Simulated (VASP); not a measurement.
# TaC (Fm-3m) in VASP: further runs, part 2 of 2

VASP 6.6.1. Earlier steps stand in the parts before.

**4. Relaxation of cell and atoms, BLYP+D3(BJ)**

File INCAR:

```
PREC     = Accurate       # precision mode
ENCUT    = 600            # plane-wave cutoff, eV
EDIFF    = 1E-7           # SCF threshold, eV
ISMEAR   = -1             # smearing method
SIGMA    = 0.05           # smearing width, eV
LREAL    = F              # projectors in reciprocal space
LASPH    = T              # aspherical terms in the spheres
NELM     = 120            # most SCF steps
ALGO     = Normal         # electronic algorithm
ISIF     = 3              # what is computed and relaxed
LWAVE    = F              # write WAVECAR
LCHARG   = F              # write CHGCAR
GGA      = B5             # functional
ALDAX    = 1.0          
AGGAX    = 1.0          
AGGAC    = 1.0          
ALDAC    = 0.0          
IVDW     = 12             # dispersion correction
VDW_S6   = 1.0          
VDW_S8   = 2.6996       
VDW_A1   = 0.4298       
VDW_A2   = 4.2359       
IBRION   = 2              # ionic algorithm
NSW      = 60             # ionic steps
EDIFFG   = -0.01          # ionic threshold
GGA_COMPAT= F            
NELMIN   = 4
```

File KPOINTS:

```
regular mesh
0
Gamma
  10 10 10
```

File POSCAR:

```
TaC
1.0
    0.0000000000      2.2230000000      2.2230000000
    2.2230000000      0.0000000000      2.2230000000
    2.2230000000      2.2230000000      0.0000000000
Ta C
1 1
Direct
    0.0000000000      0.0000000000      0.0000000000
    0.5000000000      0.5000000000      0.5000000000
```

Potentials or basis: VASP PAW PBE potentials, release 64 (Ta_pv, C).

Launch:

```sh
$ cat potpaw_PBE.64/Ta_pv/POTCAR potpaw_PBE.64/C/POTCAR > POTCAR
$ mpirun -np 1 vasp_std > vasp.out
```

OUTCAR:

```text
PREC = Accurate
   ENCUT = 600
   EDIFF = 1E-7
   ISMEAR = -1
   LREAL = F
   LASPH = T
   NELM = 120
   ISIF = 3
   GGA = B5
   IVDW = 12
   IBRION = 2
   NSW = 60
   EDIFFG = -0.01
   NELMIN = 4
 IVDW          = 12

 ion  position               nearest neighbor table
   1  0.000  0.000  0.000-   2 2.22   2 2.22   2 2.22   2 2.22   2 2.22   2 2.22
   2  0.500  0.500  0.500-   1 2.22   1 2.22   1 2.22   1 2.22   1 2.22   1 2.22

  LATTYP: Found a face centered cubic cell.
 ALAT       =     4.4460000000

  Lattice vectors:

 A1 = (   0.0000000000,   2.2230000000,   2.2230000000)
 A2 = (   2.2230000000,   0.0000000000,   2.2230000000)
 A3 = (   2.2230000000,   2.2230000000,   0.0000000000)

Analysis of symmetry for initial positions (statically):
=====================================================================
 Subroutine PRICEL returns:
 Original cell was already a primitive cell.

 Routine SETGRP: Setting up the symmetry group for a
 face centered cubic supercell.

 Subroutine GETGRP returns: Found 48 space group operations
 (whereof 48 operations were pure point group operations)
 out of a pool of 48 trial point group operations.

The static configuration has the point symmetry O_h .

Analysis of symmetry for dynamics (positions and initial velocities):
=====================================================================
 Subroutine PRICEL returns:
 Original cell was already a primitive cell.

 Routine SETGRP: Setting up the symmetry group for a
 face centered cubic supercell.

 Subroutine GETGRP returns: Found 48 space group operations
 (whereof 48 operations were pure point group operations)
 out of a pool of 48 trial point group operations.

The dynamic configuration has the point symmetry O_h .

 Subroutine INISYM returns: Found 48 space group operations
 (whereof 48 operations are pure point group operations),
 and found     1 'primitive' translations

----------------------------------------------------------------------------------------

                                     Primitive cell

  volume of cell :      21.9709

  direct lattice vectors                    reciprocal lattice vectors
     0.000000000  2.223000000  2.223000000    -0.224921278  0.224921278  0.224921278
     2.223000000  0.000000000  2.223000000     0.224921278 -0.224921278  0.224921278
     2.223000000  2.223000000  0.000000000     0.224921278  0.224921278 -0.224921278

  length of vectors
     3.143796749  3.143796749  3.143796749     0.389575080  0.389575080  0.389575080

  position of ions in fractional coordinates (direct lattice)
     0.000000000  0.000000000  0.000000000
     0.500000000  0.500000000  0.500000000

  ion indices of the primitive-cell ions
   primitive index   ion index
                 1           1
                 2           2

----------------------------------------------------------------------------------------

 KPOINTS: regular mesh

Automatic generation of k-mesh.
 Grid dimensions read from file:
 generate k-points for:   10   10   10

 Generating k-lattice:

  Cartesian coordinates                     Fractional coordinates (reciprocal lattice)
    -0.022492128  0.022492128  0.022492128     0.100000000  0.000000000  0.000000000
     0.022492128 -0.022492128  0.022492128     0.000000000  0.100000000  0.000000000
     0.022492128  0.022492128 -0.022492128     0.000000000  0.000000000  0.100000000

  Length of vectors
     0.038957508  0.038957508  0.038957508

  Shift w.r.t. Gamma in fractional coordinates (k-lattice)
     0.000000000  0.000000000  0.000000000

 Subroutine IBZKPT returns following result:
 ===========================================

 Found     47 irreducible k-points:

 Following reciprocal coordinates:
            Coordinates               Weight
  0.000000  0.000000  0.000000      1.000000
  0.100000  0.000000  0.000000      8.000000
  0.200000  0.000000  0.000000      8.000000
  0.300000  0.000000  0.000000      8.000000
  0.400000  0.000000  0.000000      8.000000
  0.500000  0.000000  0.000000      4.000000
[... 16 lines left out ...]
  0.300000  0.300000  0.000000      6.000000
  0.400000  0.300000  0.000000     24.000000
 [... further k-points ...]
   k-points           NKPTS =     47   k-points in BZ     NKDIM =     47   number of bands    NBANDS=     11
   number of dos      NEDOS =    301   number of ions     NIONS =      2
   total plane-waves  NPLWV =  21952
   dimension x,y,z NGX =    28 NGY =   28 NGZ =   28
   dimension x,y,z NGXF=    56 NGYF=   56 NGZF=   56
   ions per type =               1   1
   NGX,Y,Z   is equivalent  to a cutoff of  14.81, 14.81, 14.81 a.u.
   NGXF,Y,Z  is equivalent  to a cutoff of  29.61, 29.61, 29.61 a.u.
 SYSTEM =  unknown system
   PREC   = accura    normal or accurate (medium, high low for compatibility)
   ISTART =      0    job   : 0-new  1-cont  2-samecut
   ICHARG =      2    charge: 1-file 2-atom 10-const
   ISPIN  =      1    spin polarized calculation?
   LNONCOLLINEAR =      F non collinear calculations
   LSORBIT =      F    spin-orbit coupling
   LASPH  =      T    aspherical Exc in radial PAW
   ENCUT  =  600.0 eV  44.10 Ry    6.64 a.u.   6.28  6.28  6.28*2*pi/ulx,y,z
   NELM   =    120;   NELMIN=  4; NELMDL= -5     # of ELM steps
   EDIFF  = 0.1E-06   stopping-criterion for ELM
   LREAL  =      F    real-space projection
   EDIFFG = -.1E-01   stopping-criterion for IOM
   NSW    =     60    number of steps for IOM
   IBRION =      2    ionic relax: 0-MD 1-quasi-New 2-CG
   NFREE  =      1    steps in history (QN), initial steepest desc. (CG)
   ISIF   =      3    stress and relaxation
   ISYM   =      2    0-nonsym 1-usesym 2-fastsym
   POTIM  = 0.5000    time-step for ionic-motion
   TEBEG  =    0.0;   TEEND  =   0.0 temperature during run
   PSTRESS=    0.0 pullay stress
   NELECT =      15.0000    total number of electrons
   NUPDOWN=      -1.0000    fix difference up-down
   EMIN   =  10.00;   EMAX   =-10.00  energy-range for DOS
   EFERMI =   0.00;   METHOD = LEGACY
   ISMEAR =    -1;   SIGMA  =   0.05  broadening in eV -4-tet -1-fermi 0-gaus
   EFERMI_NEDOS =   21; number of points for ismear=-14 and -15
   IALGO  =     38    algorithm
   IMIX   =      4    mixing-type and parameters
     AMIX     =   0.40;   BMIX     =  1.00
     AMIX_MAG =   1.60;   BMIX_MAG =  1.00
  volume/ion in A,a.u.               =      10.99        74.13
  Fermi-wavevector in a.u.,A,eV,Ry     =   1.441526  2.724089 28.272865  2.077997
  Thomas-Fermi vector in A             =   2.560148
   LORBIT       =      0    0 simple, 1 ext, 2 COOP (PROOUT), +10 PAW based schemes
   GGA     = B5    functional components
   LHFCALC =     F    Hartree Fock is set to
   AEXX    =    0.0000 exact exchange contribution
   IVDW    =    12    specifies the selected vdW correction
   LEPSILON=     F    determine dielectric tensor
   LRPA    =     F    only Hartree local field effects (RPA)
 conjugate gradient relaxation of ions
 non-spin polarized calculation
  energy-cutoff  :      600.00
  volume of cell :       21.97
 maximum number of plane-waves:       754
 NGX is ok and might be reduce to    28
   NGX = 13   NGY = 13   NGZ = 13

--------------------------------------- Ionic step        1  -------------------------------------------

 number of electron      14.9999999 magnetization

 Free energy of the ion-electron system (eV)
  ---------------------------------------------------
  ext. energy  EPLUGINS =         0.00000000
  ---------------------------------------------------
  free energy    TOTEN  =       -19.90037366 eV

  energy without entropy =      -19.89811776  energy(sigma->0) =      -19.89924571

------------------------ aborting loop because EDIFF is reached ----------------------------------------

 Edisp (eV)   -2.17420

 E8    (eV) :    -1.6505
[... 71 lines left out ...]
--------------------------------------- Ionic step        3  -------------------------------------------

 number of electron      15.0000000 magnetization

 Free energy of the ion-electron system (eV)
  ---------------------------------------------------
  ext. energy  EPLUGINS =         0.00000000
  ---------------------------------------------------
  free energy    TOTEN  =       -19.91820113 eV

  energy without entropy =      -19.91590975  energy(sigma->0) =      -19.91705544

 E-fermi :   8.8449     XC(G=0): -12.5012

 val. band max:        8.7991802238   @ k =   0.2000   0.0000   0.0000
 cond. band min:       9.0332352907   @ k =   0.1000   0.0000   0.0000
 fundamental gap:      0.2340550669
 Fermi energy:         8.8449042885

 k-point     1 :       0.0000    0.0000    0.0000
  band No.  band energies     occupation
      1     -26.0988      2.00000
      2     -26.0988      2.00000
      3     -26.0988      2.00000
      4      -5.7607      2.00000
      5       7.5804      2.00000
      6       7.5804      2.00000
      7       7.5804      2.00000
      8       8.3790      1.99982
      9       8.3790      1.99982
     10       8.3790      1.99982
     11       9.5309      0.00000
[... 309 lines left out ...]
 k-point    24 :       0.4000    0.3000    0.0000
  band No.  band energies     occupation
      1     -26.6196      2.00000
      2     -26.3107      2.00000
      3     -26.2890      2.00000
      4      -3.5014      2.00000
      5       3.0118      2.00000
      6       4.6820      2.00000
      7       6.2093      2.00000
      8       7.0884      2.00000
      9      11.5770      0.00000
     10      12.7881      0.00000
     11      13.0150      0.00000

 [... further k-points ...]

------------------------ aborting loop because EDIFF is reached ----------------------------------------

 Edisp (eV)   -2.15758

 E8    (eV) :    -1.6377
[... 25 lines left out ...]
  FREE ENERGIE OF THE ION-ELECTRON SYSTEM (eV)
  ---------------------------------------------------
  free  energy   TOTEN  =       -22.0757765100 eV

  energy  without entropy=      -22.0734851277  energy(sigma->0) =      -22.07463082

 reached required accuracy - stopping structural energy minimisation
```

Wall time 75 s (1 thread of Intel Xeon 8259CL, shared host); peak memory 0.15 GiB.

What came out:

```yaml
Free_energy: -22.0758 eV
Relaxed_volume: 11.07 Å³/atom
Relaxed_cell: a = 3.151 Å, b = 3.151 Å, c = 3.151 Å, α = 60.00°, β = 60.00°, γ = 60.00°
Space_group_after_relaxing_to_0.1_Å: Fm-3m (No. 225)
Energy_gained_by_relaxing: 0.6 meV/atom
Ionic_steps: 3
Pressure_after_relaxing: 0.0 GPa
Band_gap_on_the_k_mesh: zero (an odd number of electrons rules out a gap without spin polarisation)
Dispersion_energy_per_atom: -1.079 eV
```

Step by step:
```tsv
step	energy change (eV)	largest force (eV/Å)	pressure (GPa)	volume (Å³)
1	0.0000	0.0000	2.44	21.97
2	0.0052	0.0000	-5.39	22.51
3	-0.0012	0.0000	-0.01	22.13
```

Final structure:
```
Ta C
1.0
     0.00000    2.22839    2.22839
     2.22839    0.00000    2.22839
     2.22839    2.22839    0.00000
Ta C
1 1
Direct
  0.00000 0.00000 0.00000
  0.50000 0.50000 0.50000
```

Levels at points of the mesh, in eV from the Fermi level:
```csv
k point,band 4,band 5,band 6,band 7,band 8,band 9,band 10,band 11
"(0.00, 0.00, 0.00)",-14.61,-1.26,-1.26,-1.26,-0.47,-0.47,-0.47,0.69
"(0.50, 0.00, 0.00)",-10.26,-8.51,-5.43,-5.43,2.68,2.68,3.68,5.85
"(0.50, 0.50, 0.00)",-12.63,-4.37,-4.35,-1.68,-1.68,2.59,4.01,4.01
```

Caveat: the dispersion term is far too large for a dense solid, which distorts pressure and volume; the PAW data sets were made with another functional, which shifts forces and pressure a little; spin-orbit coupling is left out, which moves the levels of the heavy elements; an odd number of electrons without spin polarisation forces a metal; a magnetic or distorted state may lie lower. Zero-point motion and thermal expansion aren't in these numbers.

**5. Relaxation of cell and atoms, BLYP+D4**

File INCAR:

```
SYSTEM = TaC
AGGAC = 1.0 ; AGGAX = 1.0
ALDAC = 0.0 ; ALDAX = 1.0
ALGO = Normal ; EDIFF = 1E-7
EDIFFG = -0.01 ; ENCUT = 600
GGA = B5 ; GGA_COMPAT = .FALSE.
IBRION = 2 ; ISIF = 3
ISMEAR = -1 ; IVDW = 13
LASPH = .TRUE. ; LCHARG = .FALSE.
LREAL = .FALSE. ; LWAVE = .FALSE.
NELM = 120 ; NELMIN = 4
NSW = 60 ; PREC = Accurate
SIGMA = 0.05 ; VDW_A1 = 0.44488865
VDW_A2 = 4.0933009 ; VDW_S6 = 1.0
VDW_S8 = 2.34076671
```

File KPOINTS:

```
k-points
0
G
  10 10 10
  0 0 0
```

POSCAR is that of step 4.

Potentials or basis: VASP PAW PBE potentials, release 64 (Ta_pv, C).

Launch:

```sh
$ cat potpaw_PBE.64/Ta_pv/POTCAR potpaw_PBE.64/C/POTCAR > POTCAR
$ mpirun -np 1 vasp_std > vasp.out
```

OUTCAR:

```text
SYSTEM = TaC
   EDIFF = 1E-7
   EDIFFG = -0.01
   ENCUT = 600
   GGA = B5
   IBRION = 2
   ISIF = 3
   ISMEAR = -1
   IVDW = 13
   LASPH = .TRUE.
   LREAL = .FALSE.
   NELM = 120
   NELMIN = 4
   NSW = 60
   PREC = Accurate

 ion  position               nearest neighbor table
   1  0.000  0.000  0.000-   2 2.22   2 2.22   2 2.22   2 2.22   2 2.22   2 2.22
   2  0.500  0.500  0.500-   1 2.22   1 2.22   1 2.22   1 2.22   1 2.22   1 2.22

  LATTYP: Found a face centered cubic cell.
 ALAT       =     4.4460000000

  Lattice vectors:

 A1 = (   0.0000000000,   2.2230000000,   2.2230000000)
 A2 = (   2.2230000000,   0.0000000000,   2.2230000000)
 A3 = (   2.2230000000,   2.2230000000,   0.0000000000)

Analysis of symmetry for initial positions (statically):
=====================================================================
 Subroutine PRICEL returns:
 Original cell was already a primitive cell.

[... 296 lines left out ...]
  free energy    TOTEN  =       -19.95917456 eV

  energy without entropy =      -19.95675955  energy(sigma->0) =      -19.95796705

 E-fermi :   8.6031     XC(G=0): -12.3784

 val. band max:        8.5566137182   @ k =   0.2000   0.0000   0.0000
 cond. band min:       8.7846495212   @ k =   0.1000   0.0000   0.0000
 fundamental gap:      0.2280358030
 Fermi energy:         8.6030891776

 k-point     1 :       0.0000    0.0000    0.0000
  band No.  band energies     occupation
      1     -26.4105      2.00000
      2     -26.4105      2.00000
      3     -26.4105      2.00000
      4      -5.8392      2.00000
      5       7.3760      2.00000
      6       7.3760      2.00000
      7       7.3760      2.00000
      8       8.1506      1.99977
      9       8.1506      1.99977
     10       8.1506      1.99977
     11       9.2571      0.00000
[... 309 lines left out ...]
 k-point    24 :       0.4000    0.3000    0.0000
  band No.  band energies     occupation
      1     -26.8861      2.00000
      2     -26.6045      2.00000
      3     -26.5847      2.00000
      4      -3.6216      2.00000
      5       2.8508      2.00000
      6       4.5455      2.00000
      7       6.0071      2.00000
      8       6.8738      2.00000
      9      11.2325      0.00000
     10      12.4023      0.00000
     11      12.6290      0.00000

 [... further k-points ...]

------------------------ aborting loop because EDIFF is reached ----------------------------------------

  DFT-D4 for vdW energy calculation

  Edisp (eV):   -1.09457
[... 25 lines left out ...]
  FREE ENERGIE OF THE ION-ELECTRON SYSTEM (eV)
  ---------------------------------------------------
  free  energy   TOTEN  =       -21.0537421451 eV

  energy  without entropy=      -21.0513271335  energy(sigma->0) =      -21.05253464

 reached required accuracy - stopping structural energy minimisation
```

Run time: 2.1 min. Hardware: 1 thread of Intel Xeon 8259CL, shared host; peak memory 0.14 GiB.

Results:

```
Free energy                           : -21.0537 eV
Relaxed volume                        : 11.33 Å³/atom
Relaxed cell                          : a = 3.177 Å, b = 3.177 Å, c = 3.177 Å, α = 60.00°, β = 60.00°, γ = 60.00°
Space group after relaxing (to 0.1 Å) : Fm-3m (No. 225)
Energy gained by relaxing             : 11.1 meV/atom
Ionic steps                           : 4
Pressure after relaxing               : 0.0 GPa
Band gap on the k mesh                : zero (an odd number of electrons rules out a gap without spin polarisation)
Dispersion energy per atom            : -0.547 eV
```

The path:
| step | energy change (eV) | largest force (eV/Å) | pressure (GPa) | volume (Å³) |
| --- | --- | --- | --- | --- |
| 1 | 0.0000 | 0.0000 | 10.48 | 21.97 |
| 2 | 0.0844 | 0.0000 | -19.19 | 24.34 |
| 3 | -0.0221 | 0.0000 | -0.25 | 22.68 |
| 4 | -0.0221 | 0.0000 | -0.01 | 22.67 |

Final structure:
```yaml
crystal:
  lattice:
    - [0.00000, 2.24622, 2.24622]
    - [2.24622, 0.00000, 2.24622]
    - [2.24622, 2.24622, 0.00000]
  atoms:
    - { symbol: Ta, position: [0.00000, 0.00000, 0.00000] }
    - { symbol: C, position: [0.50000, 0.50000, 0.50000] }
```

Caveat: the PAW data sets were made with another functional, which shifts forces and pressure a little; spin-orbit coupling is left out, which moves the levels of the heavy elements; an odd number of electrons without spin polarisation forces a metal; a magnetic or distorted state may lie lower.

**6. The runs side by side**

```tsv
level	gap on the mesh (eV)	pressure (GPa)	relaxed volume (Å³/atom)
revPBE+D3(BJ)	none	0.0	10.89
revPBE+D4	none	0.0	11.06
BLYP+D3(BJ)	none	0.0	11.07
BLYP+D4	none	0.0	11.33
```

Alike in all rows: task relaxation of cell and atoms; potentials or basis VASP PAW PBE potentials, release 64 (Ta_pv, C); no spin polarisation; cell relaxed; k mesh 10 × 10 × 10; cutoff (eV) 600; smearing fermi-dirac 0.05 eV.

Caveats: the PAW data sets were made with another functional, which shifts forces and pressure a little; spin-orbit coupling is left out, which moves the levels of the heavy elements; an odd number of electrons without spin polarisation forces a metal; a magnetic or distorted state may lie lower; the dispersion term is far too large for a dense solid, which distorts pressure and volume (at least some runs).

Total energies depend on the potentials used, so only differences within one code and one set of settings carry meaning.

The gap in the log of VASP goes by the Fermi energy; the results here count the filled bands.